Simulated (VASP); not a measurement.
Set up this calculation in VASP 6.6.1, as the native input.

| Item | Value |
| --- | --- |
| Task | single point |
| Functional | PBE0 |
| Potentials or basis | VASP PAW PBE potentials, release 64 (B, N, O) |
| Cutoff | 520 eV |
| k mesh | 1 × 1 × 1 |
| Occupations | fermi-dirac, width 0.01 eV |
| Spin | no spin polarisation |
| Dipole correction | no |
| Grid for exact exchange (PRECFOCK) | Fast |
| Further INCAR settings | LREAL = Auto; ALGO = Normal; EDIFF = 1e-06; NBANDS = 89 |
| Share of exact exchange | 0.25 |

The system is B16N16O (a cell with a defect).

```
CELL_PARAMETERS angstrom
-3.62411 3.62411 -3.62411
3.62411 3.62411 3.62411
3.62411 -3.62411 -3.62411
ATOMIC_POSITIONS crystal
B 0.99977 0.99292 0.98408
B 0.00930 0.25138 0.74254
B 0.99977 0.49292 0.48408
B 0.99024 0.74185 0.23301
B 0.24704 0.99988 0.74557
B 0.24704 0.25441 0.49104
B 0.23555 0.48176 0.22549
B 0.23555 0.73434 0.97292
B 0.49977 0.05439 0.54555
B 0.49977 0.24267 0.23749
B 0.49977 0.49769 0.98885
B 0.49977 0.74634 0.73382
B 0.76400 0.99856 0.23714
B 0.75250 0.25262 0.99830
B 0.75250 0.50715 0.74377
B 0.76400 0.74599 0.48971
N 0.00667 0.99802 0.23280
N 0.99288 0.23475 0.98228
N 0.99288 0.49113 0.72590
N 0.00667 0.74164 0.48918
N 0.24853 0.99349 0.98922
N 0.25724 0.25310 0.74426
N 0.24853 0.49807 0.48464
N 0.17979 0.68709 0.17825
N 0.49977 0.00832 0.75470
N 0.49977 0.26354 0.49947
N 0.49977 0.49238 0.23595
N 0.49977 0.74480 0.98353
N 0.81975 0.00707 0.49823
N 0.75101 0.24473 0.24046
N 0.74230 0.49563 0.98679
N 0.75101 0.74930 0.73588
O 0.49977 0.87395 0.36510
```

These files were run (other wordings do the same):

POSCAR

```
B16N16O
1.0
   -3.6241103800      3.6241103800     -3.6241103800
    3.6241103800      3.6241103800      3.6241103800
    3.6241103800     -3.6241103800     -3.6241103800
B N O
16 16 1
Direct
   -0.0002281900     -0.0070780400     -0.0159246700
    0.0093038600      0.2513848300      0.7425382000
   -0.0002281900      0.4929219600      0.4840753300
   -0.0097602500      0.7418527700      0.2330061500
    0.2470386200     -0.0001155100      0.7455667600
    0.2470386200      0.2544133900      0.4910378600
    0.2355481700      0.4817634200      0.2254908500
    0.2355481700      0.7343374700     -0.0270832100
    0.4997718100      0.0543926000      0.5455459700
    0.4997718100      0.2426659100      0.2374893100
    0.4997718100      0.4976940500     -0.0111525800
    0.4997718100      0.7463359400      0.7338192800
    0.7639954500     -0.0014388900      0.2371404300
    0.7525049900      0.2526176700     -0.0017000500
    0.7525049900      0.5071465700      0.7437710400
    0.7639954500      0.7459870500      0.4897144800
    0.0066685300     -0.0019755100      0.2327981000
   -0.0071249100      0.2347480100     -0.0177188600
   -0.0071249100      0.4911277700      0.7259013800
    0.0066685300      0.7416447300      0.4891778600
    0.2485335700     -0.0065089600     -0.0107811000
    0.2572431700      0.2531030400      0.7442564100
    0.2485335700      0.4980655200      0.4846444200
    0.1797892200      0.6870917900      0.1782451600
    0.4997718100      0.0083161900      0.7546957700
    0.4997718100      0.2635424000      0.4994695600
    0.4997718100      0.4923777900      0.2359515700
    0.4997718100      0.7447981900     -0.0164688400
    0.8197543900      0.0070743700      0.4982277500
    0.7510100500      0.2447292800      0.2404571400
    0.7423004400      0.4956316800     -0.0132149500
    0.7510100500      0.7493037600      0.7358826600
    0.4997718100     -0.1260514600      0.3651019100
```

INCAR.step1

```
PREC = Accurate
ENCUT = 520
EDIFF = 1E-5
ISMEAR = -1
SIGMA = 0.01
LREAL = Auto
LASPH = True
NELM = 120
ALGO = Normal
ISIF = 2
LWAVE = True
LCHARG = False
GGA = PE
NBANDS = 89
GGA_COMPAT = False
```

INCAR.step2

```
PREC = Accurate
ENCUT = 520
EDIFF = 1E-6
ISMEAR = -1
SIGMA = 0.01
LREAL = Auto
LASPH = True
NELM = 120
ALGO = Normal
ISIF = 2
LWAVE = False
LCHARG = False
GGA = PE
LHFCALC = True
AEXX = 0.25
PRECFOCK = Fast
ISTART = 1
NBANDS = 89
GGA_COMPAT = False
```

KPOINTS

```
regular mesh
0
Gamma
  1 1 1
```

Potentials or basis: VASP PAW PBE potentials, release 64 (B, N, O).

Run with:

```bash
$ cat potpaw_PBE.64/B/POTCAR potpaw_PBE.64/N/POTCAR potpaw_PBE.64/O/POTCAR > POTCAR
$ cp INCAR.step1 INCAR
$ mpirun -np 1 vasp_gam > vasp.out
$ cp INCAR.step2 INCAR
$ mpirun -np 1 vasp_gam > vasp.out
```

It gave:

| Property | Result |
| --- | --- |
| Pressure | 14.5 GPa |
| Largest force | 0.460 eV/Å |
| Band gap on the k mesh | 4.45 eV |

Caveat: the k points lie up to 1.23 Å⁻¹ apart; the PAW data sets were made with another functional, which shifts forces and pressure a little.

It took 86 s on 1 thread of Intel Xeon 8481C, on a shared host, peak memory 0.35 GiB.
